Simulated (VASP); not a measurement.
# Ge3Pd in VASP: a series of runs

Aim: see how the results for Ge3Pd move with the level of theory and the settings. Levels: PBEsol, r2SCAN. Tasks: single point.

All numbers are computed with VASP 6.6.1; they aren't measurements. Logs are shortened: lines on timing, memory, paths and dates and some standing lists are left out, and cuts for length are marked.

## 1. The cell of the first run

The typed cell holds 4 atoms: a = 4.142 Å, b = 4.142 Å, c = 4.142 Å, α = 90.00°, β = 90.00°, γ = 90.00°.

## 2. Single point, PBEsol (atoms moved at random)

File INCAR:

```
SYSTEM = Ge3Pd
PREC = Accurate
ENCUT = 520
EDIFF = 1E-6
ISMEAR = -1
SIGMA = 0.05
LREAL = .FALSE.
LASPH = .TRUE.
NELM = 100
ALGO = Normal
ISIF = 2
LWAVE = .FALSE.
LCHARG = .FALSE.
GGA = PS
NBANDS = 34
```

File KPOINTS:

```
regular mesh
0
G
  7 7 7
  0 0 0
```

File POSCAR:

```
Ge3Pd
1.0
    4.1420230000      0.0000000000      0.0000000000
    0.0000000000      4.1420230000      0.0000000000
    0.0000000000      0.0000000000      4.1420230000
Pd Ge
1 3
Direct
    0.0062200000     -0.0041410000     -0.0168690000
    0.5003990000      0.4962790000      0.0000570000
    0.4994620000      0.0056850000      0.4990230000
    0.0096160000      0.4934890000      0.5061080000
```

Potentials or basis: VASP PAW PBE potentials, release 64 (Pd, Ge_d).

Started as:

```console
> cat potpaw_PBE.64/Pd/POTCAR potpaw_PBE.64/Ge_d/POTCAR > POTCAR
> mpirun -np 1 vasp_std > vasp.out
```

OUTCAR:

```text
SYSTEM = Ge3Pd
   PREC = Accurate
   ENCUT = 520
   EDIFF = 1E-6
   ISMEAR = -1
   LREAL = .FALSE.
   LASPH = .TRUE.
   NELM = 100
   ISIF = 2
   GGA = PS

 ion  position               nearest neighbor table
   1  0.006  0.996  0.983-   4 2.86   3 2.86   4 2.87   3 2.90   2 2.91   2 2.91   2 2.95   2 2.95
                             3 2.96   4 2.99   3 3.00   4 3.00
   2  0.500  0.496  0.000-   4 2.88   3 2.90   3 2.90   1 2.91   1 2.91   4 2.92   1 2.95   1 2.95

   3  0.499  0.006  0.499-   1 2.86   4 2.86   2 2.90   1 2.90   2 2.90   1 2.96   1 3.00
   4  0.010  0.493  0.506-   1 2.86   3 2.86   1 2.87   2 2.88   2 2.92   1 2.99   1 3.00

  LATTYP: Found a simple cubic cell.
 ALAT       =     4.1420230000

  Lattice vectors:

 A1 = (   4.1420230000,   0.0000000000,   0.0000000000)
 A2 = (   0.0000000000,   4.1420230000,   0.0000000000)
 A3 = (   0.0000000000,   0.0000000000,   4.1420230000)

Analysis of symmetry for initial positions (statically):
=====================================================================
 Subroutine PRICEL returns:
 Original cell was already a primitive cell.

 Routine SETGRP: Setting up the symmetry group for a
 simple cubic supercell.

 Subroutine GETGRP returns: Found  1 space group operations
 (whereof  1 operations were pure point group operations)
 out of a pool of 48 trial point group operations.

The static configuration has the point symmetry C_1 .

Analysis of symmetry for dynamics (positions and initial velocities):
=====================================================================
 Subroutine PRICEL returns:
 Original cell was already a primitive cell.

 Routine SETGRP: Setting up the symmetry group for a
 simple cubic supercell.

 Subroutine GETGRP returns: Found  1 space group operations
 (whereof  1 operations were pure point group operations)
 out of a pool of 48 trial point group operations.

The dynamic configuration has the point symmetry C_1 .

 Subroutine INISYM returns: Found  1 space group operations
 (whereof  1 operations are pure point group operations),
 and found     1 'primitive' translations

----------------------------------------------------------------------------------------
[... 85 lines left out ...]
   NGX,Y,Z   is equivalent  to a cutoff of  12.84, 12.84, 12.84 a.u.
   NGXF,Y,Z  is equivalent  to a cutoff of  25.69, 25.69, 25.69 a.u.
 SYSTEM =  Ge3Pd
   PREC   = accura    normal or accurate (medium, high low for compatibility)
   ISTART =      0    job   : 0-new  1-cont  2-samecut
   ICHARG =      2    charge: 1-file 2-atom 10-const
   ISPIN  =      1    spin polarized calculation?
   LNONCOLLINEAR =      F non collinear calculations
   LSORBIT =      F    spin-orbit coupling
   LASPH  =      T    aspherical Exc in radial PAW
   ENCUT  =  520.0 eV  38.22 Ry    6.18 a.u.   7.70  7.70  7.70*2*pi/ulx,y,z
   NELM   =    100;   NELMIN=  2; NELMDL= -5     # of ELM steps
   EDIFF  = 0.1E-05   stopping-criterion for ELM
   LREAL  =      F    real-space projection
   EDIFFG = 0.1E-04   stopping-criterion for IOM
   NSW    =      0    number of steps for IOM
   IBRION =     -1    ionic relax: 0-MD 1-quasi-New 2-CG
   NFREE  =      0    steps in history (QN), initial steepest desc. (CG)
   ISIF   =      2    stress and relaxation
   ISYM   =      2    0-nonsym 1-usesym 2-fastsym
   POTIM  = 0.5000    time-step for ionic-motion
   TEBEG  =    0.0;   TEEND  =   0.0 temperature during run
   PSTRESS=    0.0 pullay stress
   NELECT =      52.0000    total number of electrons
   NUPDOWN=      -1.0000    fix difference up-down
   EMIN   =  10.00;   EMAX   =-10.00  energy-range for DOS
   EFERMI =   0.00;   METHOD = LEGACY
   ISMEAR =    -1;   SIGMA  =   0.05  broadening in eV -4-tet -1-fermi 0-gaus
   EFERMI_NEDOS =   21; number of points for ismear=-14 and -15
   IALGO  =     38    algorithm
   IMIX   =      4    mixing-type and parameters
     AMIX     =   0.40;   BMIX     =  1.00
     AMIX_MAG =   1.60;   BMIX_MAG =  1.00
  volume/ion in A,a.u.               =      17.77       119.89
  Fermi-wavevector in a.u.,A,eV,Ry     =   1.475243  2.787804 29.610913  2.176341
  Thomas-Fermi vector in A             =   2.589916
   LORBIT       =      0    0 simple, 1 ext, 2 COOP (PROOUT), +10 PAW based schemes
   GGA     = PS    functional components
   LHFCALC =     F    Hartree Fock is set to
   AEXX    =    0.0000 exact exchange contribution
   IVDW    =     0    specifies the selected vdW correction
   LEPSILON=     F    determine dielectric tensor
   LRPA    =     F    only Hartree local field effects (RPA)
 non-spin polarized calculation
  energy-cutoff  :      520.00
  volume of cell :       71.06
 maximum number of plane-waves:      1935
   NGX = 15   NGY = 15   NGZ = 15

 number of electron      52.0000001 magnetization

 Free energy of the ion-electron system (eV)
  ---------------------------------------------------
  ext. energy  EPLUGINS =         0.00000000
  ---------------------------------------------------
  free energy    TOTEN  =       -20.57144430 eV

  energy without entropy =      -20.55407836  energy(sigma->0) =      -20.56276133

 E-fermi :   7.3940     XC(G=0): -11.8584

 val. band max:        7.3936833608   @ k =   0.4286   0.0000   0.0000
 cond. band min:       7.3954606882   @ k =   0.0000   0.4286   0.0000
 fundamental gap:      0.0017773274
 Fermi energy:         7.3939758344

 k-point     1 :       0.0000    0.0000    0.0000
  band No.  band energies     occupation
      1     -17.2898      2.00000
      2     -17.2882      2.00000
      3     -17.2871      2.00000
      4     -17.2775      2.00000
      5     -17.2250      2.00000
      6     -17.2222      2.00000
[... 877 lines left out ...]
     33      12.3978      0.00000
     34      16.9273      0.00000

 [... further k-points ...]
[... 5 lines left out ...]
  --------------------------------------------------------------------------------------
  -------------------------------------------------------------------------------------
  Total       -2.0290379     -2.0200471     -2.0153021     -0.0176489     -0.0104432     -0.0029502
  in kB      -45.7470643    -45.5443550    -45.4373744     -0.3979160     -0.2354545     -0.0665168
  external PRESSURE =     -45.5762646 kB  Pullay stress =       0.0000000 kB

 VOLUME and BASIS-vectors are now :
 -----------------------------------------------------------------------------
  energy-cutoff  :      520.00
  volume of cell :       71.06
      direct lattice vectors                 reciprocal lattice vectors
     4.142023000  0.000000000  0.000000000     0.241427921  0.000000000  0.000000000
     0.000000000  4.142023000  0.000000000     0.000000000  0.241427921  0.000000000
     0.000000000  0.000000000  4.142023000     0.000000000  0.000000000  0.241427921

 POSITION                                       TOTAL-FORCE (eV/Angst)
 -----------------------------------------------------------------------------------
      0.02576      4.12487      4.07215        -0.023144     -0.043468     -0.044934
      2.07266      2.05560      0.00024         0.061795      0.063805      0.099635
      2.06878      0.02355      2.06696         0.066385     -0.091619     -0.020676
      0.03983      2.04404      2.09631        -0.105036      0.071281     -0.034025
 -----------------------------------------------------------------------------------
    total drift:                                0.001021      0.001083     -0.000497

  FREE ENERGIE OF THE ION-ELECTRON SYSTEM (eV)
  ---------------------------------------------------
  free  energy   TOTEN  =       -20.5714442964 eV

  energy  without entropy=      -20.5540783630  energy(sigma->0) =      -20.56276133
```

OSZICAR:

```text
N       E                     dE             d eps       ncg     rms          rms(c)
DAV:   1     0.441470399701E+03    0.44147E+03   -0.24625E+04 14586   0.414E+03
DAV:   2     0.531065040068E+02   -0.38836E+03   -0.37492E+03 11712   0.785E+02
DAV:   3    -0.173160171439E+02   -0.70423E+02   -0.69135E+02 13036   0.194E+02
DAV:   4    -0.207186556191E+02   -0.34026E+01   -0.33783E+01 13238   0.478E+01
DAV:   5    -0.207997539876E+02   -0.81098E-01   -0.81046E-01 13292   0.797E+00    0.540E+00
DAV:   6    -0.206755219016E+02    0.12423E+00   -0.12366E+00 12336   0.761E+00    0.342E+00
DAV:   7    -0.205876641265E+02    0.87858E-01   -0.25206E-01 12982   0.422E+00    0.189E+00
DAV:   8    -0.205730231218E+02    0.14641E-01   -0.61473E-02 13734   0.173E+00    0.270E-01
DAV:   9    -0.205715063784E+02    0.15167E-02   -0.68067E-03 14140   0.116E+00    0.139E-01
DAV:  10    -0.205714264286E+02    0.79950E-04   -0.14015E-03 14588   0.719E-01    0.333E-02
DAV:  11    -0.205714415588E+02   -0.15130E-04   -0.25836E-04 13042   0.575E-01    0.188E-02
DAV:  12    -0.205714426510E+02   -0.10922E-05   -0.46491E-05 19128   0.167E-01    0.808E-03
DAV:  13    -0.205714441909E+02   -0.15399E-05   -0.68216E-06 12608   0.462E-02    0.179E-03
DAV:  14    -0.205714442964E+02   -0.10548E-06   -0.15835E-06  7300   0.180E-02
   1 F= -.20571444E+02 E0= -.20562761E+02  d E =-.173659E-01
```

stdout:

```text
POSCAR found type information on POSCAR PdGe
 POSCAR found :  2 types and       4 ions
 scaLAPACK will be used
 -----------------------------------------------------------------------------
|                                                                             |
|                                                                             |
|     You enforced a specific xc type in the INCAR file but a different       |
|     I HOPE YOU KNOW WHAT YOU ARE DOING!                                     |
|                                                                             |
 -----------------------------------------------------------------------------

 LDA part: xc-table for (Slater+PW92), standard interpolation
 POSCAR, INCAR and KPOINTS ok, starting setup
 FFT: planning ... GRIDC
 FFT: planning ... GRID_SOFT
 FFT: planning ... GRID
 WAVECAR not read
 entering main loop
```

Wall time 3.1 min (1 thread of Intel Xeon 6975P-C (Granite Rapids), shared host); peak memory 0.43 GiB.

Results:

```
Free energy            : -20.5714 eV
Pressure               : -4.6 GPa
Largest force          : 0.133 eV/Å
Band gap on the k mesh : zero (band 26 reaches 7.52 eV, above the bottom of band 27 at 5.97 eV)
```

Forces on the atoms (eV/Å):
```
Pd  -0.023 -0.043 -0.045
Ge   0.062  0.064  0.100
Ge   0.066 -0.092 -0.021
Ge  -0.105  0.071 -0.034
```

Caveat: the cell differs from its parent crystal (atoms moved at random); the PAW data sets were made with another functional, which shifts forces and pressure a little.

## 3. Single point, r2SCAN

This run uses another cell than the first one, of 18.48 Å³/atom, 1.040 times its volume.

File POSCAR:

```
Ge3Pd
1.0
    4.1965295533      0.0000000000      0.0000000000
    0.0000000000      4.1965295533      0.0000000000
    0.0000000000      0.0000000000      4.1965295533
Pd Ge
1 3
Direct
    0.0000000000      0.0000000000      0.0000000000
    0.5000000000      0.5000000000      0.0000000000
    0.5000000000      0.0000000000      0.5000000000
    0.0000000000      0.5000000000      0.5000000000
```

File INCAR.step1:

```
SYSTEM = Ge3Pd
PREC = Accurate
ENCUT = 520
ISMEAR = -1
SIGMA = 0.05
LREAL = .False.
LASPH = .True.
NELM = 60
NBANDS = 34
GGA = PE
ALGO = Normal
EDIFF = 1E-4
LWAVE = .True.
LCHARG = .False.
```

File INCAR.step2:

```
SYSTEM = Ge3Pd
PREC = Accurate
ENCUT = 520
EDIFF = 1E-6
ISMEAR = -1
SIGMA = 0.05
LREAL = .False.
LASPH = .True.
NELM = 60
ALGO = Normal
ISIF = 2
LWAVE = .False.
LCHARG = .False.
METAGGA = R2SCAN
LMIXTAU = .True.
NBANDS = 34
ISTART = 1
```

File KPOINTS:

```
Automatic mesh
0
Gamma
  7 7 7
  0 0 0
```

Potentials or basis: VASP PAW PBE potentials, release 64 (Pd, Ge_d).

Started as:

```console
> cat potpaw_PBE.64/Pd/POTCAR potpaw_PBE.64/Ge_d/POTCAR > POTCAR
> cp INCAR.step1 INCAR
> mpirun -np 1 vasp_std > vasp.out
> cp INCAR.step2 INCAR
> mpirun -np 1 vasp_std > vasp.out
```

It took 3.3 min on 1 thread of AMD EPYC 7R43 (Zen 3), shared host; peak memory 0.16 GiB.

It converged, with:

* Free energy: -63.4874 eV
* Pressure: -5.8 GPa
* Band gap on the k mesh: zero (band 26 reaches 7.07 eV, above the bottom of band 27 at 5.54 eV)

Levels at points of the mesh, in eV from the Fermi level:
```csv
k point,band 22,band 23,band 24,band 25,band 26,band 27,band 28,band 29,band 30,band 31
"(0.00, 0.00, 0.00)",-2.61,-2.61,-2.61,-1.62,-1.62,1.22,3.00,3.00,3.00,5.78
```

Caveat: the PAW data sets were made with another functional, which shifts forces and pressure a little.
